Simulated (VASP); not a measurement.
Write the native input for VASP 6.6.1 that does the following.

```
Task                   : single point
Functional             : PBEsol
Potentials or basis    : VASP PAW PBE potentials, release 64 (Ga_d)
Cutoff                 : 500 eV
k mesh                 : 16 × 16 × 12
Occupations            : fermi-dirac, width 0.15 eV
Spin                   : no spin polarisation
Dipole correction      : no
Further INCAR settings : ALGO = Normal; EDIFF = 1e-06; NBANDS = 20
```

The structure of Ga lies in POSCAR:

```
Ga
1.0
    1.3725593940     -3.9743359077     -0.0159978864
    1.3725593940      3.9743359077     -0.0159978864
   -0.1552848305      0.0000000000      3.2954499798
Ga
2
Direct
    0.8662519127      0.1337480873      0.2500000000
    0.1337480873      0.8662519127      0.7500000000
```

One way to write it, as run:

INCAR

```
SYSTEM = Ga
  PREC = Accurate
  ENCUT = 500
  EDIFF = 1E-6
  ISMEAR = -1
  SIGMA = 0.15
  LREAL = .FALSE.
  LASPH = .TRUE.
  NELM = 120
  ALGO = Normal
  ISIF = 2
  LWAVE = .FALSE.
  LCHARG = .FALSE.
  GGA = PS
  NBANDS = 20
  GGA_COMPAT = .FALSE.
```

KPOINTS

```
regular mesh
0
G
  16 16 12
  0 0 0
```

Potentials or basis: VASP PAW PBE potentials, release 64 (Ga_d).

Run with:

```console
$ cat potpaw_PBE.64/Ga_d/POTCAR > POTCAR
$ mpirun -np 1 vasp_std > vasp.out
```

Results of the run:

```json
{"Pressure": "-0.1 GPa", "Band gap on the k mesh": "zero (bands 13 and 14 overlap by 8.65 eV)"}
```

Caveat: the PAW data sets were made with another functional, which shifts forces and pressure a little.

Wall time 5.9 min on 1 thread of Oxide Virtual Turin-like Processor, with other jobs on the host, peak memory 0.49 GiB.
